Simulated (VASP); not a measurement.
A run of VASP 6.6.1 is set up as follows.

The input POSCAR:

```
Cu
1.0
    2.5560000000      0.0000000000      0.0000000000
   -1.2780000000      2.2135609321      0.0000000000
    0.0000000000      0.0000000000     45.2180000000
Cu
15
Direct
    0.0000000000      0.0000000000      0.1769206953
    0.3333333333      0.6666666667      0.2230748817
    0.6666666667      0.3333333333      0.2692290681
    0.0000000000      0.0000000000      0.3153832545
    0.3333333333      0.6666666667      0.3615374408
    0.6666666667      0.3333333333      0.4076916272
    0.0000000000      0.0000000000      0.4538458136
    0.3333333333      0.6666666667      0.5000000000
    0.6666666667      0.3333333333      0.5461541864
    0.0000000000      0.0000000000      0.5923083728
    0.3333333333      0.6666666667      0.6384625592
    0.6666666667      0.3333333333      0.6846167455
    0.0000000000      0.0000000000      0.7307709319
    0.3333333333      0.6666666667      0.7769251183
    0.6666666667      0.3333333333      0.8230793047
```

Contents of INCAR.step1:

```
PREC = Accurate ; ENCUT = 520
ISMEAR = 0 ; SIGMA = 0.05
LREAL = Auto ; LASPH = True
NELM = 60 ; LDIPOL = True
IDIPOL = 3 ; DIPOL = 0.5 0.5 0.500
NBANDS = 96 ; GGA = PE
ALGO = Normal ; EDIFF = 1E-4
LWAVE = True ; LCHARG = False
LUSENCCL = False
```

File INCAR.step2:

```
PREC = Accurate ; ENCUT = 520
EDIFF = 1E-6 ; ISMEAR = 0
SIGMA = 0.05 ; LREAL = Auto
LASPH = True ; NELM = 60
ALGO = Normal ; ISIF = 2
LWAVE = False ; LCHARG = False
LDIPOL = True ; IDIPOL = 3
DIPOL = 0.5 0.5 0.500 ; METAGGA = R2SCAN
LMIXTAU = True ; NBANDS = 96
ISTART = 1 ; LUSENCCL = False
```

File KPOINTS:

```
Automatic mesh
0
Gamma
  18 18 1
```

Potentials or basis: VASP PAW PBE potentials, release 64 (Cu).

The run is started by

```console
$ cat potpaw_PBE.64/Cu/POTCAR > POTCAR
$ cp INCAR.step1 INCAR
$ mpirun -np 1 vasp_std > vasp.out
$ cp INCAR.step2 INCAR
$ mpirun -np 1 vasp_std > vasp.out
```

Task: Estimate the band gap on the k mesh.

Result: Zero (an odd number of electrons rules out a gap without spin polarisation).

Task: Estimate the largest force.

Result: 0.259 eV/Å.

Forces on the atoms (eV/Å):
```
Cu   0.000  0.000  0.259
Cu   0.000  0.000 -0.036
Cu   0.000  0.000 -0.022
Cu   0.000  0.000 -0.019
Cu   0.000  0.000  0.003
Cu   0.000  0.000  0.009
Cu   0.000  0.000 -0.003
Cu   0.000  0.000  0.000
Cu   0.000  0.000  0.003
Cu   0.000  0.000 -0.009
Cu   0.000  0.000 -0.003
Cu   0.000  0.000  0.019
Cu   0.000  0.000  0.022
Cu   0.000  0.000  0.036
Cu   0.000  0.000 -0.259
```

Caveat: the PAW data sets were made with another functional, which shifts forces and pressure a little.

Timing: the r2SCAN single point behind this (15 atoms in its input) took 30 min on one NVIDIA H100 GPU, with one MPI rank of AMD EPYC 7R13 (Zen 3). The host and GPU were shared with other jobs.
